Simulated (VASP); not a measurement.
Wanted: the native input for a VASP 6.6.1 run.

```
Task                   : single point
Functional             : r2SCAN
Potentials or basis    : VASP PAW PBE potentials, release 64 (Cu, S, Fe, O)
Cutoff                 : 520 eV
k mesh                 : 5 × 5 × 2, shifted
Occupations            : fermi-dirac, width 0.1 eV
Spin                   : collinear spin, ferromagnetic start
Starting moments       : [0.09, 0.09, 0.12, 0.12, 3.89, 3.89, 0.42, 0.42] μB
Hubbard terms          : Cu d U = 3.31 eV
Dipole correction      : no
Further INCAR settings : ALGO = Normal; EDIFF = 1e-06; NBANDS = 45
```

FeCuSO:

```xyz
8
Lattice="3.7850 0.0000 0.0000 0.0000 3.7850 0.0000 0.0000 0.0000 8.5614" Properties=species:S:1:pos:R:3 pbc="T T T"
Cu    2.8387    0.9462    4.2807
Cu    0.9462    2.8387    4.2807
S     0.9462    0.9462    2.9468
S     2.8387    2.8387    5.6146
Fe    0.9462    2.8387    0.0000
Fe    2.8387    0.9462    0.0000
O     0.9462    0.9462    7.9245
O     2.8387    2.8387    0.6370
```

These files were run (other wordings do the same):

POSCAR

```
FeCuSO
1.0
    3.7849506100      0.0000000000      0.0000000000
    0.0000000000      3.7849506100      0.0000000000
    0.0000000000      0.0000000000      8.5614218200
Cu S Fe O
2 2 2 2
Direct
    0.7500000000      0.2500000000      0.5000000000
    0.2500000000      0.7500000000      0.5000000000
    0.2500000000      0.2500000000      0.3442000000
    0.7500000000      0.7500000000      0.6558000000
    0.2500000000      0.7500000000      0.0000000000
    0.7500000000      0.2500000000      0.0000000000
    0.2500000000      0.2500000000      0.9256000000
    0.7500000000      0.7500000000      0.0744000000
```

INCAR.step1

```
PREC = Accurate ; ENCUT = 520
ISMEAR = -1 ; SIGMA = 0.1
LREAL = False ; LASPH = True
NELM = 150 ; ISPIN = 2
MAGMOM = 0.09 0.09 0.12 0.12 3.89 3.89 0.42 0.42 ; LMAXMIX = 4
LDAU = True ; LDAUTYPE = 2
LDAUL = 2 -1 -1 -1 ; LDAUU = 3.31 0 0 0
LDAUJ = 0 0 0 0 ; NBANDS = 45
GGA = PE ; ALGO = Normal
EDIFF = 1E-4 ; LWAVE = True
LCHARG = False
```

INCAR.step2

```
PREC = Accurate ; ENCUT = 520
EDIFF = 1E-6 ; ISMEAR = -1
SIGMA = 0.1 ; LREAL = False
LASPH = True ; NELM = 150
ALGO = Normal ; ISIF = 2
LWAVE = False ; LCHARG = False
ISPIN = 2 ; MAGMOM = 0.09 0.09 0.12 0.12 3.89 3.89 0.42 0.42
LORBIT = 11 ; LMAXMIX = 4
LDAU = True ; LDAUTYPE = 2
LDAUL = 2 -1 -1 -1 ; LDAUU = 3.31 0 0 0
LDAUJ = 0 0 0 0 ; LDAUPRINT = 1
METAGGA = R2SCAN ; LMIXTAU = True
NBANDS = 45 ; ISTART = 1
```

KPOINTS

```
Automatic mesh
0
Gamma
  5 5 2
  0 0 0.5
```

Potentials or basis: VASP PAW PBE potentials, release 64 (Cu, S, Fe, O).

The run is started by

```console
$ cat potpaw_PBE.64/Cu/POTCAR potpaw_PBE.64/S/POTCAR potpaw_PBE.64/Fe/POTCAR potpaw_PBE.64/O/POTCAR > POTCAR
$ cp INCAR.step1 INCAR
$ mpirun -np 1 vasp_std > vasp.out
$ cp INCAR.step2 INCAR
$ mpirun -np 1 vasp_std > vasp.out
```

It gave:

| Quantity | Value |
| --- | --- |
| Pressure | -1.6 GPa |
| Largest force | 0.384 eV/Å |
| Net moment | 9.05 μB per cell |
| Site moments | Cu +0.11; S +0.13; Fe +3.77; O +0.37 μB |
| Valence electrons inside the program's atomic spheres | Cu 10.10; S 3.67; Fe 6.80; O 5.04 |

Caveat: the k points lie up to 0.37 Å⁻¹ apart; the PAW data sets were made with another functional, which shifts forces and pressure a little; the run started ferromagnetic, and an antiferromagnetic order may lie lower in energy.

It took 2.6 min on 1 thread of Intel(R) Xeon(R) 6975P-C (Granite Rapids), with other jobs on the host, peak memory 0.31 GiB.
